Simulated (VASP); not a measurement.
# InGaAsP (Pmm2) in VASP: single point with PBEsol

Aim: the single point of InGaAsP with PBEsol.

All numbers are computed with VASP 6.6.1; they aren't measurements. Logs are shortened: lines on timing, memory, paths and dates and some standing lists are left out, and cuts for length are marked.

### Step 1. The cell of the first run

Symmetry: Pmm2, No. 25, orthorhombic system. Conventional cell: a = 4.050 Å, b = 4.076 Å, c = 5.801 Å, α = 90.00°, β = 90.00°, γ = 90.00°. Within 3.3 Å of In (site symmetry mm2) lie 2 P at 2.54 Å and 2 As at 2.60 Å. Within 3.2 Å of Ga (site symmetry mm2) lie 2 P at 2.40 Å and 2 As at 2.46 Å. P (site symmetry mm2) has 2 Ga at 2.40 Å and 2 In at 2.54 Å within 3.2 Å. As (site symmetry mm2) has 2 Ga at 2.46 Å and 2 In at 2.60 Å within 3.2 Å.

### Step 2. Single point, PBEsol

Contents of INCAR:

```
ALGO = Normal
EDIFF = 1E-6
ENCUT = 520
GGA = PS
ISIF = 2
ISMEAR = 0
LASPH = T
LCHARG = F
LREAL = F
LWAVE = F
NBANDS = 46
NELM = 60
PREC = Accurate
SIGMA = 0.1
```

Contents of KPOINTS:

```
k-points
0
Gamma
  6 6 6
```

Contents of POSCAR:

```
InGaAsP
1.0
    4.0764875573     -4.0496946844      0.0000000000
    4.0764875573      4.0496946844      0.0000000000
    0.0000000000      0.0000000000      5.8005880476
In Ga P As
2 2 2 2
Direct
    0.0000000000      0.0000000000      0.5091305267
    0.5000000000      0.5000000000      0.5091305267
    0.0000000000      0.5000000000     -0.0078889328
    0.5000000000      0.0000000000     -0.0078889328
    0.2500000000      0.2500000000      0.7698682621
    0.7500000000      0.7500000000      0.7698682621
    0.7500000000      0.2500000000      0.2288901439
    0.2500000000      0.7500000000      0.2288901439
```

Potentials or basis: VASP PAW PBE potentials, release 64 (In_d, Ga_d, P, As).

Launch:

```sh
$ cat potpaw_PBE.64/In_d/POTCAR potpaw_PBE.64/Ga_d/POTCAR potpaw_PBE.64/P/POTCAR potpaw_PBE.64/As/POTCAR > POTCAR
$ mpirun -np 1 vasp_std > vasp.out
```

OUTCAR:

```text
EDIFF = 1E-6
   ENCUT = 520
   GGA = PS
   ISIF = 2
   ISMEAR = 0
   LASPH = T
   LREAL = F
   NELM = 60
   PREC = Accurate

 ion  position               nearest neighbor table
   1  0.000  0.000  0.509-   5 2.54   6 2.54   7 2.60   8 2.60
   2  0.500  0.500  0.509-   5 2.54   6 2.54   7 2.60   8 2.60
   3  0.000  0.500  0.992-   5 2.40   6 2.40   7 2.46   8 2.46
   4  0.500  0.000  0.992-   5 2.40   6 2.40   7 2.46   8 2.46
   5  0.250  0.250  0.770-   3 2.40   4 2.40   1 2.54   2 2.54
   6  0.750  0.750  0.770-   3 2.40   4 2.40   1 2.54   2 2.54
   7  0.750  0.250  0.229-   3 2.46   4 2.46   1 2.60   2 2.60
   8  0.250  0.750  0.229-   3 2.46   4 2.46   1 2.60   2 2.60

  LATTYP: Found a base centered orthorhombic cell.
 ALAT       =     8.0993893688
 B/A-ratio  =     1.0066160229
 C/A-ratio  =     0.7161759712

  Lattice vectors:

 A1 = (  -4.0764875573,  -4.0496946844,   0.0000000000)
 A2 = (   4.0764875573,  -4.0496946844,   0.0000000000)
 A3 = (   0.0000000000,   0.0000000000,   5.8005880476)

Analysis of symmetry for initial positions (statically):
=====================================================================
 Subroutine PRICEL returns following result:

  LATTYP: Found a simple orthorhombic cell.
 ALAT       =     4.0496946844
 B/A-ratio  =     1.0066160229
 C/A-ratio  =     1.4323519425

  Lattice vectors:

 A1 = (   0.0000000000,  -4.0496946844,   0.0000000000)
 A2 = (   4.0764875573,   0.0000000000,   0.0000000000)
 A3 = (   0.0000000000,   0.0000000000,   5.8005880476)

   2 primitive cells build up your supercell.

 Routine SETGRP: Setting up the symmetry group for a
 base centered orthorhombic supercell.

 Subroutine GETGRP returns: Found  4 space group operations
 (whereof  4 operations were pure point group operations)
 out of a pool of  8 trial point group operations.

The static configuration has the point symmetry C_2v.

Analysis of symmetry for dynamics (positions and initial velocities):
=====================================================================
 Subroutine PRICEL returns following result:

  LATTYP: Found a simple orthorhombic cell.
 ALAT       =     4.0496946844
 B/A-ratio  =     1.0066160229
 C/A-ratio  =     1.4323519425

  Lattice vectors:

 A1 = (   0.0000000000,  -4.0496946844,   0.0000000000)
 A2 = (   4.0764875573,   0.0000000000,   0.0000000000)
 A3 = (   0.0000000000,   0.0000000000,   5.8005880476)

   2 primitive cells build up your supercell.

 Routine SETGRP: Setting up the symmetry group for a
 base centered orthorhombic supercell.

 Subroutine GETGRP returns: Found  4 space group operations
 (whereof  4 operations were pure point group operations)
 out of a pool of  8 trial point group operations.

The dynamic configuration has the point symmetry C_2v.

 Subroutine INISYM returns: Found  4 space group operations
 (whereof  4 operations are pure point group operations),
 and found     2 'primitive' translations

----------------------------------------------------------------------------------------

                                     Primitive cell

  volume of cell :      95.7592

  direct lattice vectors                    reciprocal lattice vectors
     0.000000000 -4.049694684  0.000000000     0.000000000 -0.246932196  0.000000000
     4.076487557  0.000000000  0.000000000     0.245309224  0.000000000  0.000000000
     0.000000000  0.000000000  5.800588048     0.000000000  0.000000000  0.172396314

  length of vectors
     4.049694684  4.076487557  5.800588048     0.246932196  0.245309224  0.172396314

  position of ions in fractional coordinates (direct lattice)
     0.000000000  0.000000000  0.509130527
     0.500000000  0.500000000  0.992111067
     0.000000000  0.500000000  0.769868262
     0.500000000  0.000000000  0.228890144

  ion indices of the primitive-cell ions
   primitive index   ion index
                 1           1
                 2           3
                 3           5
                 4           7

----------------------------------------------------------------------------------------

 KPOINTS: k-points

Automatic generation of k-mesh.
 Grid dimensions read from file:
 generate k-points for:    6    6    6

 Generating k-lattice:

  Cartesian coordinates                     Fractional coordinates (reciprocal lattice)
     0.020442435 -0.020577683  0.000000000     0.166666667 -0.000000000  0.000000000
     0.020442435  0.020577683  0.000000000    -0.000000000  0.166666667  0.000000000
     0.000000000  0.000000000  0.028732719     0.000000000  0.000000000  0.166666667

  Length of vectors
     0.029005761  0.029005761  0.028732719

  Shift w.r.t. Gamma in fractional coordinates (k-lattice)
     0.000000000  0.000000000  0.000000000

 Subroutine IBZKPT returns following result:
 ===========================================

 Found     52 irreducible k-points:

 Following reciprocal coordinates:
            Coordinates               Weight
  0.000000  0.000000  0.000000      1.000000
  0.166667  0.000000  0.000000      4.000000
  0.333333  0.000000  0.000000      4.000000
  0.500000  0.000000  0.000000      2.000000
  0.166667  0.166667  0.000000      2.000000
  0.333333  0.166667  0.000000      4.000000
[... 16 lines left out ...]
  0.333333  0.333333  0.166667      4.000000
  0.500000  0.333333  0.166667      8.000000
 [... further k-points ...]
   k-points           NKPTS =     52   k-points in BZ     NKDIM =     52   number of bands    NBANDS=     46
   number of dos      NEDOS =    301   number of ions     NIONS =      8
   total plane-waves  NPLWV = 110592
   dimension x,y,z NGX =    48 NGY =   48 NGZ =   48
   dimension x,y,z NGXF=    96 NGYF=   96 NGZF=   96
   ions per type =               2   2   2   2
   NGX,Y,Z   is equivalent  to a cutoff of  13.89, 13.89, 13.76 a.u.
   NGXF,Y,Z  is equivalent  to a cutoff of  27.77, 27.77, 27.51 a.u.
 SYSTEM =  unknown system
   PREC   = accura    normal or accurate (medium, high low for compatibility)
   ISTART =      0    job   : 0-new  1-cont  2-samecut
   ICHARG =      2    charge: 1-file 2-atom 10-const
   ISPIN  =      1    spin polarized calculation?
   LNONCOLLINEAR =      F non collinear calculations
   LSORBIT =      F    spin-orbit coupling
   LASPH  =      T    aspherical Exc in radial PAW
   ENCUT  =  520.0 eV  38.22 Ry    6.18 a.u.  10.68 10.68 10.79*2*pi/ulx,y,z
   NELM   =     60;   NELMIN=  2; NELMDL= -5     # of ELM steps
   EDIFF  = 0.1E-05   stopping-criterion for ELM
   LREAL  =      F    real-space projection
   EDIFFG = 0.1E-04   stopping-criterion for IOM
   NSW    =      0    number of steps for IOM
   IBRION =     -1    ionic relax: 0-MD 1-quasi-New 2-CG
   NFREE  =      0    steps in history (QN), initial steepest desc. (CG)
   ISIF   =      2    stress and relaxation
   ISYM   =      2    0-nonsym 1-usesym 2-fastsym
   POTIM  = 0.5000    time-step for ionic-motion
   TEBEG  =    0.0;   TEEND  =   0.0 temperature during run
   PSTRESS=    0.0 pullay stress
   NELECT =      72.0000    total number of electrons
   NUPDOWN=      -1.0000    fix difference up-down
   EMIN   =  10.00;   EMAX   =-10.00  energy-range for DOS
   EFERMI =   0.00;   METHOD = LEGACY
   ISMEAR =     0;   SIGMA  =   0.10  broadening in eV -4-tet -1-fermi 0-gaus
   EFERMI_NEDOS =   21; number of points for ismear=-14 and -15
   IALGO  =     38    algorithm
   IMIX   =      4    mixing-type and parameters
     AMIX     =   0.40;   BMIX     =  1.00
     AMIX_MAG =   1.60;   BMIX_MAG =  1.00
  volume/ion in A,a.u.               =      23.94       161.55
  Fermi-wavevector in a.u.,A,eV,Ry     =   1.181541  2.232789 18.994271  1.396040
  Thomas-Fermi vector in A             =   2.317813
   LORBIT       =      0    0 simple, 1 ext, 2 COOP (PROOUT), +10 PAW based schemes
   GGA     = PS    functional components
   LHFCALC =     F    Hartree Fock is set to
   AEXX    =    0.0000 exact exchange contribution
   IVDW    =     0    specifies the selected vdW correction
   LEPSILON=     F    determine dielectric tensor
   LRPA    =     F    only Hartree local field effects (RPA)
 non-spin polarized calculation
 Gauss-broadening in eV      SIGMA  =   0.10
  energy-cutoff  :      520.00
  volume of cell :      191.52
 maximum number of plane-waves:      5196
 NGX is ok and might be reduce to    48
   NGX = 21   NGY = 21   NGZ = 21

 number of electron      72.0000024 magnetization

 Free energy of the ion-electron system (eV)
  ---------------------------------------------------
  ext. energy  EPLUGINS =         0.00000000
  ---------------------------------------------------
  free energy    TOTEN  =       -36.42930091 eV

  energy without entropy =      -36.42920802  energy(sigma->0) =      -36.42925446

 E-fermi :   4.7420     XC(G=0):  -9.6138

 val. band max:        4.6084424993   @ k =   0.0000   0.0000   0.0000
 cond. band min:       4.8740595519   @ k =   0.0000   0.0000   0.0000
 fundamental gap:      0.2656170526
 Fermi energy:         4.7420080244

 k-point     1 :       0.0000    0.0000    0.0000
  band No.  band energies     occupation
      1     -10.2977      2.00000
      2     -10.2937      2.00000
      3     -10.2786      2.00000
      4     -10.2237      2.00000
      5     -10.2166      2.00000
      6     -10.1918      2.00000
[... 38 lines left out ...]
     45       8.3459      0.00000
     46       8.4249      0.00000

 k-point     2 :       0.1667    0.0000    0.0000
  band No.  band energies     occupation
      1     -10.2946      2.00000
      2     -10.2905      2.00000
      3     -10.2758      2.00000
      4     -10.2268      2.00000
      5     -10.2180      2.00000
      6     -10.1954      2.00000
[... 38 lines left out ...]
     45       8.7304      0.00000
     46       8.8717      0.00000

 k-point     3 :       0.3333    0.0000    0.0000
  band No.  band energies     occupation
      1     -10.2873      2.00000
      2     -10.2840      2.00000
      3     -10.2674      2.00000
      4     -10.2381      2.00000
      5     -10.2177      2.00000
      6     -10.2045      2.00000
[... 1018 lines left out ...]
     45       9.2591      0.00000
     46       9.8727      0.00000

 k-point    24 :       0.5000    0.3333    0.1667
  band No.  band energies     occupation
      1     -10.2835      2.00000
      2     -10.2727      2.00000
      3     -10.2557      2.00000
      4     -10.2538      2.00000
      5     -10.2194      2.00000
      6     -10.2132      2.00000
[... 38 lines left out ...]
     45       9.8084      0.00000
     46       9.8710      0.00000

 [... further k-points ...]

------------------------ aborting loop because EDIFF is reached ----------------------------------------

  FORCE on cell =-STRESS in cart. coord.  units (eV):
  Direction    XX          YY          ZZ          XY          YZ          ZX
  --------------------------------------------------------------------------------------
  -------------------------------------------------------------------------------------
  Total        0.0639855      0.0446426      0.0585569      0.0000000      0.0000000      0.0000000
  in kB        0.5352807      0.3734646      0.4898669      0.0000000      0.0000000      0.0000000
  external PRESSURE =       0.4662041 kB  Pullay stress =       0.0000000 kB

 VOLUME and BASIS-vectors are now :
 -----------------------------------------------------------------------------
  energy-cutoff  :      520.00
  volume of cell :      191.52
      direct lattice vectors                 reciprocal lattice vectors
     4.076487557 -4.049694684  0.000000000     0.122654612 -0.123466098  0.000000000
     4.076487557  4.049694684  0.000000000     0.122654612  0.123466098  0.000000000
     0.000000000  0.000000000  5.800588048     0.000000000  0.000000000  0.172396314

 POSITION                                       TOTAL-FORCE (eV/Angst)
 -----------------------------------------------------------------------------------
      0.00000      0.00000      2.95326         0.000000      0.000000      0.011418
      4.07649      0.00000      2.95326         0.000000      0.000000      0.011418
      2.03824      2.02485      5.75483        -0.000000      0.000000     -0.014393
      2.03824     -2.02485      5.75483        -0.000000      0.000000     -0.014393
      2.03824      0.00000      4.46569         0.000000      0.000000     -0.003428
      6.11473      0.00000      4.46569        -0.000000      0.000000     -0.003428
      4.07649     -2.02485      1.32770         0.000000      0.000000      0.006403
      4.07649      2.02485      1.32770         0.000000      0.000000      0.006403
 -----------------------------------------------------------------------------------
    total drift:                               -0.000000      0.000000     -0.001464

  FREE ENERGIE OF THE ION-ELECTRON SYSTEM (eV)
  ---------------------------------------------------
  free  energy   TOTEN  =       -36.4293009067 eV

  energy  without entropy=      -36.4292080229  energy(sigma->0) =      -36.42925446
```

Run time: 5.6 min. Hardware: 1 thread of Intel Xeon 6975P-C (Granite Rapids), shared host; peak memory 0.6 GiB.

Results:

| Quantity | Value |
| --- | --- |
| Free energy | -36.4293 eV |
| Pressure | 0.0 GPa |
| Largest force | 0.014 eV/Å |
| Band gap on the k mesh | 0.27 eV |

Forces in eV/Å, atoms in the order of the input:
```
In   0.000  0.000  0.011
In   0.000  0.000  0.011
Ga   0.000  0.000 -0.014
Ga   0.000  0.000 -0.014
P    0.000  0.000 -0.003
P    0.000  0.000 -0.003
As   0.000  0.000  0.006
As   0.000  0.000  0.006
```

Levels at points of the mesh, in eV from the valence-band top:
| k point | band 34 | band 35 | band 36 | band 37 | band 38 | band 39 |
| --- | --- | --- | --- | --- | --- | --- |
| (0.00, 0.00, 0.00) | -0.30 | -0.14 | 0.00 | 0.27 | 1.09 | 1.45 |
| (0.50, 0.00, 0.00) | -1.71 | -1.61 | -1.61 | 1.98 | 1.98 | 2.84 |
| (0.50, 0.50, 0.00) | -1.36 | -1.22 | -0.67 | 1.93 | 2.29 | 2.98 |
| (0.00, 0.00, 0.50) | -1.97 | -1.47 | -1.11 | 1.69 | 2.00 | 2.87 |
| (0.50, 0.00, 0.50) | -1.45 | -1.08 | -1.08 | 2.51 | 2.51 | 2.67 |
| (0.50, 0.50, 0.50) | -1.19 | -1.14 | -0.54 | 0.68 | 0.77 | 1.22 |

Caveat: semilocal functionals underestimate gaps, and a narrow one can read as zero; the PAW data sets were made with another functional, which shifts forces and pressure a little; spin-orbit coupling is left out, which moves the levels of the heavy elements. A k mesh can miss the band edges.
